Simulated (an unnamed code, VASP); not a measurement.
# BaTiO3: VASP beside the unnamed code

```
Ba Ti O
1.0
     4.06229    0.00000    0.00000
     0.00000    4.06229    0.00000
     0.00000    0.00000    4.06229
Ba Ti O
1 1 3
Direct
  0.50011 0.50000 0.50000
  0.00423 0.00000 0.00000
  0.49312 0.00000 0.00000
  0.99662 0.50000 0.00000
  0.99662 0.00000 0.50000
```

Change from the starting cell: mode 1 frozen in at -0.028 Å, equal normal strain along x, y and z +0.0083.

Alike in both runs: task single point; functional PBE; k mesh 8 × 8 × 8; occupations gaussian, width 0.05 eV; no spin polarisation; Hubbard terms Ti d U = 4.0 eV.

```csv
,VASP,unnamed code
version,VASP 6.6.1,unnamed code
potentials or method,"VASP PAW PBE potentials, release 64 (Ba_sv, Ti_sv, O)","scalar-relativistic, plane waves, PAW"
plane-wave cutoff (eV),520,520
valence electrons in the cell,40,40
```

```tsv
	VASP	unnamed code	unnamed code less VASP
gap on the k mesh at the Fermi level (eV)	2.12	2.15	+0.040
least direct gap on the mesh (eV)	2.36	2.36	+0.004
pressure (GPa)	-0.5	-3.7	-3.16
traceless stress, the component that is largest in VASP (GPa)	0.18	0.14	-0.041
rms of the force components (eV/Å)	0.014	0.040	+0.0265
```

The programs project onto different local orbitals, so the same U acts differently, and such runs can settle in different states. Atom by atom the forces differ by 0.051 eV/Å (rms over components).

Spin-orbit coupling is off throughout.

Run times:

|  | VASP | unnamed code |
| --- | --- | --- |
| wall time | not given | 30 s |
| run on | 1 core | 2 threads |
| processor | Intel Xeon Platinum 8259CL (Skylake/Cascade Lake) | Arm Neoverse N1 |
| launch command | `mpirun -np 1 vasp_std > vasp.out` | `dft run input.yaml --threads 2 --pin off --max-ram 4096MiB --backend cpu --events-out ev --progress --plain --runs-dir out` |

Each run was timed once on a host shared with other jobs, which can slow it. A time includes anything else that the run computed. The unnamed code was a development build.
